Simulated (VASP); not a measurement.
# ZnSe4 (P2_1/m) in VASP: single point with PBE

Aim: the single point of ZnSe4 with PBE.

Everything below comes from runs of VASP 6.6.1. Logs are shortened: lines on timing, memory, paths and dates and some standing lists are left out, and cuts for length are marked.

### Step 1. The cell of the first run

Symmetry: P2_1/m, No. 11, monoclinic system. Conventional cell: a = 4.047 Å, b = 3.944 Å, c = 18.330 Å, α = 90.00°, β = 94.71°, γ = 90.00°. Within 3.3 Å of Zn (site symmetry m) lie 4 Se at 2.51 to 2.53 Å and 4 Zn at 2.83 Å. Within 3.2 Å of Se (site symmetry m) lie 2 Se at 2.43 Å. Se (site symmetry m) has 2 Se at 2.43 Å within 3.2 Å. Se (site symmetry m) has 2 Se at 2.43 Å within 3.2 Å. Se (site symmetry m) has 4 Zn at 2.51 to 2.53 Å within 3.3 Å.

### Step 2. Single point, PBE

Contents of INCAR:

```
SYSTEM = ZnSe4
ALGO     = Normal         ! electronic algorithm
EDIFF    = 1E-6           ! SCF threshold, eV
ENCUT    = 500            ! plane-wave cutoff, eV
GGA      = PE             ! functional
GGA_COMPAT= .FALSE.      
ISIF     = 2              ! what is computed and relaxed
ISMEAR   = 0              ! smearing method
LASPH    = .TRUE.         ! aspherical terms in the spheres
LCHARG   = .FALSE.        ! write CHGCAR
LREAL    = .FALSE.        ! projectors in reciprocal space
LWAVE    = .FALSE.        ! write WAVECAR
NBANDS   = 47             ! bands
NELM     = 120            ! most SCF steps
PREC     = Accurate       ! precision mode
SIGMA    = 0.2            ! smearing width, eV
```

Contents of KPOINTS:

```
k-points
0
G
  6 6 2
  0 0 0
```

Contents of POSCAR:

```
ZnSe4
1.0
    0.0000000000     -3.9441040341      0.0000000000
   -4.0456664656      0.0000000000      0.1008616244
    1.0485765380      0.0000000000    -18.3000567567
Zn Se
2 8
Direct
    0.7500000000      0.2495311155      0.9988792264
    0.2500000000      0.7504688845      0.0011207736
    0.7500000000      0.6432936014      0.4798432555
    0.2500000000      0.3567063986      0.5201567445
    0.2500000000      0.7505674506      0.3234792989
    0.7500000000      0.0425726399      0.2856042201
    0.7500000000      0.2494325494      0.6765207011
    0.2500000000      0.9574273601      0.7143957799
    0.2500000000      0.2812578108      0.0840682369
    0.7500000000      0.7187421892      0.9159317631
```

Potentials or basis: VASP PAW PBE potentials, release 64 (Zn, Se).

The run is started by

```bash
$ cat potpaw_PBE.64/Zn/POTCAR potpaw_PBE.64/Se/POTCAR > POTCAR
$ mpirun -np 1 vasp_std > vasp.out
```

OUTCAR:

```text
SYSTEM = ZnSe4
   EDIFF = 1E-6
   ENCUT = 500
   GGA = PE
   ISIF = 2
   ISMEAR = 0
   LASPH = .TRUE.
   LREAL = .FALSE.
   NELM = 120
   PREC = Accurate

 ion  position               nearest neighbor table
   1  0.750  0.250  0.999-   9 2.51   9 2.51  10 2.53  10 2.53   2 2.83   2 2.83   2 2.83   2 2.83

   2  0.250  0.750  0.001-  10 2.51  10 2.51   9 2.53   9 2.53   1 2.83   1 2.83   1 2.83   1 2.83

   3  0.750  0.643  0.480-   4 2.43   4 2.43
   4  0.250  0.357  0.520-   3 2.43   3 2.43
   5  0.250  0.751  0.323-   6 2.43   6 2.43
   6  0.750  0.043  0.286-   5 2.43   5 2.43
   7  0.750  0.249  0.677-   8 2.43   8 2.43
   8  0.250  0.957  0.714-   7 2.43   7 2.43
   9  0.250  0.281  0.084-   1 2.51   1 2.51   2 2.53   2 2.53
  10  0.750  0.719  0.916-   2 2.51   2 2.51   1 2.53   1 2.53

  LATTYP: Found a simple monoclinic cell.
 ALAT       =     4.0469235498
 B/A-ratio  =     0.9745931658
 C/A-ratio  =     4.5293846431
 COS(beta)  =    -0.0820697101

  Lattice vectors:

 A1 = (  -4.0456664656,   0.0000000000,   0.1008616244)
 A2 = (   0.0000000000,   3.9441040341,   0.0000000000)
 A3 = (   1.0485765380,   0.0000000000, -18.3000567567)

Analysis of symmetry for initial positions (statically):
=====================================================================
 Subroutine PRICEL returns:
 Original cell was already a primitive cell.

 Routine SETGRP: Setting up the symmetry group for a
 simple monoclinic supercell.

 Subroutine GETGRP returns: Found  4 space group operations
 (whereof  2 operations were pure point group operations)
 out of a pool of  4 trial point group operations.

The static configuration has the point symmetry S_2 .
 The point group associated with its full space group is C_2h.

Analysis of symmetry for dynamics (positions and initial velocities):
=====================================================================
 Subroutine PRICEL returns:
 Original cell was already a primitive cell.

 Routine SETGRP: Setting up the symmetry group for a
 simple monoclinic supercell.

 Subroutine GETGRP returns: Found  4 space group operations
 (whereof  2 operations were pure point group operations)
 out of a pool of  4 trial point group operations.

The dynamic configuration has the point symmetry S_2 .
 The point group associated with its full space group is C_2h.

 Subroutine INISYM returns: Found  4 space group operations
 (whereof  2 operations are pure point group operations),
 and found     1 'primitive' translations

----------------------------------------------------------------------------------------

                                     Primitive cell

  volume of cell :     291.5883

  direct lattice vectors                    reciprocal lattice vectors
     0.000000000 -3.944104034  0.000000000     0.000000000 -0.253543008  0.000000000
    -4.045666466  0.000000000  0.100861624    -0.247531665  0.000000000 -0.014183338
     1.048576538  0.000000000-18.300056757    -0.001364282  0.000000000 -0.054722811

  length of vectors
     3.944104034  4.046923550 18.330073378     0.253543008  0.247937678  0.054739815

  position of ions in fractional coordinates (direct lattice)
     0.750000000  0.249531115  0.998879226
     0.250000000  0.750468885  0.001120774
     0.750000000  0.643293601  0.479843256
     0.250000000  0.356706399  0.520156744
     0.250000000  0.750567451  0.323479299
     0.750000000  0.042572640  0.285604220
     0.750000000  0.249432549  0.676520701
     0.250000000  0.957427360  0.714395780
     0.250000000  0.281257811  0.084068237
     0.750000000  0.718742189  0.915931763

  ion indices of the primitive-cell ions
   primitive index   ion index
                 1           1
                 2           2
                 3           3
                 4           4
                 5           5
                 6           6
                 7           7
                 8           8
                 9           9
                10          10

----------------------------------------------------------------------------------------

 KPOINTS: k-points

Automatic generation of k-mesh.
 Grid dimensions read from file:
 generate k-points for:    6    6    2

 Generating k-lattice:

  Cartesian coordinates                     Fractional coordinates (reciprocal lattice)
     0.000000000 -0.042257168  0.000000000     0.166666667  0.000000000  0.000000000
    -0.041255277  0.000000000 -0.002363890     0.000000000  0.166666667  0.000000000
    -0.000682141  0.000000000 -0.027361406     0.000000000  0.000000000  0.500000000

  Length of vectors
     0.042257168  0.041322946  0.027369908

  Shift w.r.t. Gamma in fractional coordinates (k-lattice)
     0.000000000  0.000000000  0.000000000

 Subroutine IBZKPT returns following result:
 ===========================================

 Found     32 irreducible k-points:

 Following reciprocal coordinates:
            Coordinates               Weight
  0.000000  0.000000  0.000000      1.000000
  0.166667  0.000000  0.000000      2.000000
  0.333333  0.000000  0.000000      2.000000
  0.500000  0.000000  0.000000      1.000000
  0.000000  0.166667  0.000000      2.000000
  0.166667  0.166667  0.000000      4.000000
[... 16 lines left out ...]
  0.333333  0.166667  0.500000      4.000000
  0.500000  0.166667  0.500000      2.000000
 [... further k-points ...]
   k-points           NKPTS =     32   k-points in BZ     NKDIM =     32   number of bands    NBANDS=     47
   number of dos      NEDOS =    301   number of ions     NIONS =     10
   total plane-waves  NPLWV = 126000
   dimension x,y,z NGX =    30 NGY =   30 NGZ =  140
   dimension x,y,z NGXF=    60 NGYF=   60 NGZF=  280
   ions per type =               2   8
   NGX,Y,Z   is equivalent  to a cutoff of  12.65, 12.32, 12.70 a.u.
   NGXF,Y,Z  is equivalent  to a cutoff of  25.29, 24.65, 25.39 a.u.
 SYSTEM =  ZnSe4
   PREC   = accura    normal or accurate (medium, high low for compatibility)
   ISTART =      0    job   : 0-new  1-cont  2-samecut
   ICHARG =      2    charge: 1-file 2-atom 10-const
   ISPIN  =      1    spin polarized calculation?
   LNONCOLLINEAR =      F non collinear calculations
   LSORBIT =      F    spin-orbit coupling
   LASPH  =      T    aspherical Exc in radial PAW
   ENCUT  =  500.0 eV  36.75 Ry    6.06 a.u.   7.19  7.38 33.42*2*pi/ulx,y,z
   NELM   =    120;   NELMIN=  2; NELMDL= -5     # of ELM steps
   EDIFF  = 0.1E-05   stopping-criterion for ELM
   LREAL  =      F    real-space projection
   EDIFFG = 0.1E-04   stopping-criterion for IOM
   NSW    =      0    number of steps for IOM
   IBRION =     -1    ionic relax: 0-MD 1-quasi-New 2-CG
   NFREE  =      0    steps in history (QN), initial steepest desc. (CG)
   ISIF   =      2    stress and relaxation
   ISYM   =      2    0-nonsym 1-usesym 2-fastsym
   POTIM  = 0.5000    time-step for ionic-motion
   TEBEG  =    0.0;   TEEND  =   0.0 temperature during run
   PSTRESS=    0.0 pullay stress
   NELECT =      72.0000    total number of electrons
   NUPDOWN=      -1.0000    fix difference up-down
   EMIN   =  10.00;   EMAX   =-10.00  energy-range for DOS
   EFERMI =   0.00;   METHOD = LEGACY
   ISMEAR =     0;   SIGMA  =   0.20  broadening in eV -4-tet -1-fermi 0-gaus
   EFERMI_NEDOS =   21; number of points for ismear=-14 and -15
   IALGO  =     38    algorithm
   IMIX   =      4    mixing-type and parameters
     AMIX     =   0.40;   BMIX     =  1.00
     AMIX_MAG =   1.60;   BMIX_MAG =  1.00
  volume/ion in A,a.u.               =      29.16       196.77
  Fermi-wavevector in a.u.,A,eV,Ry     =   1.027060  1.940861 14.352125  1.054851
  Thomas-Fermi vector in A             =   2.160985
   LORBIT       =      0    0 simple, 1 ext, 2 COOP (PROOUT), +10 PAW based schemes
   GGA     = PE    functional components
   LHFCALC =     F    Hartree Fock is set to
   AEXX    =    0.0000 exact exchange contribution
   IVDW    =     0    specifies the selected vdW correction
   LEPSILON=     F    determine dielectric tensor
   LRPA    =     F    only Hartree local field effects (RPA)
 non-spin polarized calculation
 Gauss-broadening in eV      SIGMA  =   0.20
  energy-cutoff  :      500.00
  volume of cell :      291.59
 maximum number of plane-waves:      7434
 NGX is ok and might be reduce to    30

 number of electron      72.0000032 magnetization

 Free energy of the ion-electron system (eV)
  ---------------------------------------------------
  ext. energy  EPLUGINS =         0.00000000
  ---------------------------------------------------
  free energy    TOTEN  =       -31.19433392 eV

  energy without entropy =      -31.14045328  energy(sigma->0) =      -31.16739360

 E-fermi :   1.5881     XC(G=0):  -8.3072

 val. band max:        1.5761431187   @ k =   0.1667   0.5000   0.0000
 cond. band min:       1.6000424853   @ k =   0.0000   0.0000   0.5000
 fundamental gap:      0.0238993665
 Fermi energy:         1.5881165299

 k-point     1 :       0.0000    0.0000    0.0000
  band No.  band energies     occupation
      1     -13.9537      2.00000
      2     -13.7857      2.00000
      3     -13.6374      2.00000
      4     -12.1197      2.00000
      5     -11.3059      2.00000
      6      -8.8933      2.00000
[... 39 lines left out ...]
     46       6.5089      0.00000
     47       6.8481      0.00000

 k-point     2 :       0.1667    0.0000    0.0000
  band No.  band energies     occupation
      1     -13.7226      2.00000
      2     -13.5569      2.00000
      3     -13.4118      2.00000
      4     -11.9983      2.00000
      5     -11.2790      2.00000
      6      -9.3440      2.00000
[... 1092 lines left out ...]
 k-point    24 :       0.5000    0.1667    0.5000
  band No.  band energies     occupation
      1     -11.8919      2.00000
      2     -11.8919      2.00000
      3     -11.7674      2.00000
      4     -11.7674      2.00000
      5     -11.6499      2.00000
      6     -11.6499      2.00000
[... 39 lines left out ...]
     46       5.8159      0.00000
     47       7.4796      0.00000

 [... further k-points ...]

------------------------ aborting loop because EDIFF is reached ----------------------------------------

  FORCE on cell =-STRESS in cart. coord.  units (eV):
  Direction    XX          YY          ZZ          XY          YZ          ZX
  --------------------------------------------------------------------------------------
  -------------------------------------------------------------------------------------
  Total        0.2421962      0.9856801      0.0784442      0.0000000      0.0000000     -0.0587989
  in kB        1.3307849      5.4159738      0.4310238      0.0000000      0.0000000     -0.3230799
  external PRESSURE =       2.3925941 kB  Pullay stress =       0.0000000 kB

 VOLUME and BASIS-vectors are now :
 -----------------------------------------------------------------------------
  energy-cutoff  :      500.00
  volume of cell :      291.59
      direct lattice vectors                 reciprocal lattice vectors
     0.000000000 -3.944104034  0.000000000     0.000000000 -0.253543008  0.000000000
    -4.045666466  0.000000000  0.100861624    -0.247531665  0.000000000 -0.014183338
     1.048576538  0.000000000-18.300056757    -0.001364282  0.000000000 -0.054722811

 POSITION                                       TOTAL-FORCE (eV/Angst)
 -----------------------------------------------------------------------------------
      0.03788     -2.95808    -18.25438         0.001097      0.000000      0.003259
     -3.03497     -0.98603      0.05518        -0.001097      0.000000     -0.003259
     -2.09940     -2.95808     -8.71628        -0.049143      0.000000      0.040747
     -0.89769     -0.98603     -9.48292         0.049143      0.000000     -0.040747
     -2.69735     -0.98603     -5.84399         0.059260      0.000000     -0.066037
      0.12724     -2.95808     -5.22228        -0.052343      0.000000      0.048984
     -0.29974     -2.95808    -12.35521        -0.059260      0.000000      0.066037
     -3.12433     -0.98603    -12.97692         0.052343      0.000000     -0.048984
     -1.04972     -0.98603     -1.51009         0.000414      0.000000     -0.042724
     -1.94737     -2.95808    -16.68911        -0.000414      0.000000      0.042724
 -----------------------------------------------------------------------------------
    total drift:                               -0.000000     -0.000000     -0.000000

  FREE ENERGIE OF THE ION-ELECTRON SYSTEM (eV)
  ---------------------------------------------------
  free  energy   TOTEN  =       -31.1943339171 eV

  energy  without entropy=      -31.1404532778  energy(sigma->0) =      -31.16739360
```

It took 6.6 min on 1 thread of Oxide Virtual Turin-like, shared host; peak memory 0.49 GiB.

Results:

* Free energy: -31.1943 eV
* Pressure: 0.2 GPa
* Largest force: 0.089 eV/Å
* Band gap on the k mesh: zero (bands 36 and 37 overlap by 0.02 eV)

Forces on the atoms (eV/Å):
```
Zn   0.001  0.000  0.003
Zn  -0.001  0.000 -0.003
Se  -0.049  0.000  0.041
Se   0.049  0.000 -0.041
Se   0.059  0.000 -0.066
Se  -0.052  0.000  0.049
Se  -0.059  0.000  0.066
Se   0.052  0.000 -0.049
Se   0.000  0.000 -0.043
Se   0.000  0.000  0.043
```

Caveat: semilocal functionals underestimate gaps, and a narrow one can read as zero.

The gap in the log of VASP goes by the Fermi energy; the results here count the filled bands.